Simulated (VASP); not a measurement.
A run of VASP 6.6.1 is set up as follows.

Contents of INCAR:

```
ALGO     = Normal         # electronic algorithm
EDIFF    = 1E-7           # SCF threshold, eV
ENCUT    = 520            # plane-wave cutoff, eV
GGA      = PE             # functional
ISIF     = 2              # what is computed and relaxed
ISMEAR   = 0              # smearing method
ISPIN    = 2              # spin polarisation
LASPH    = T              # aspherical terms in the spheres
LCHARG   = T              # write CHGCAR
LELF     = T              # ELF
LMAXMIX  = 4              # l up to which the mixer works
LORBIT   = 11             # projections on sites
LREAL    = F              # projectors in reciprocal space
LVHAR    = T            
LWAVE    = F              # write WAVECAR
MAGMOM   = 1 1 1 1 0 0    # initial moments
NBANDS   = 45             # bands
NELM     = 150            # most SCF steps
PREC     = Accurate       # precision mode
SIGMA    = 0.1            # smearing width, eV
```

File KPOINTS:

```
k-points
0
Gamma
  4 4 4
```

Contents of POSCAR:

```
Sc4GeSe
1.0
   -3.9914585061      3.9914585061      2.6669503028
    3.9914585061     -3.9914585061      2.6669503028
    3.9914585061      3.9914585061     -2.6669503028
Sc Ge Se
4 1 1
Direct
    0.0000000000      0.3187234987      0.3187234987
    0.0000000000      0.6812765013      0.6812765013
    0.3187234987      0.0000000000      0.3187234987
    0.6812765013      0.0000000000      0.6812765013
    0.5000000000      0.5000000000      0.0000000000
    0.0000000000      0.0000000000      0.0000000000
```

Potentials or basis: VASP PAW PBE potentials, release 64 (Sc_sv, Ge_d, Se).

The run is started by

```bash
$ cat potpaw_PBE.64/Sc_sv/POTCAR potpaw_PBE.64/Ge_d/POTCAR potpaw_PBE.64/Se/POTCAR > POTCAR
$ mpirun -np 1 vasp_std > vasp.out
```

What does it give for the net moment?

0.00 μB per cell.

Estimate the largest force.

0.025 eV/Å.

Estimate the pressure.

0.2 GPa.

Predict the band gap on the k mesh.

zero (filled and empty bands overlap).

Stress tensor (GPa, compression positive):
```
0.28 0.00 0.00
0.00 0.28 0.00
0.00 0.00 0.07
```

Timing: the PBE single point behind this (6 atoms in its input) needed 7.7 min on one MPI rank of Intel Xeon 8259CL. The host was shared with other jobs.
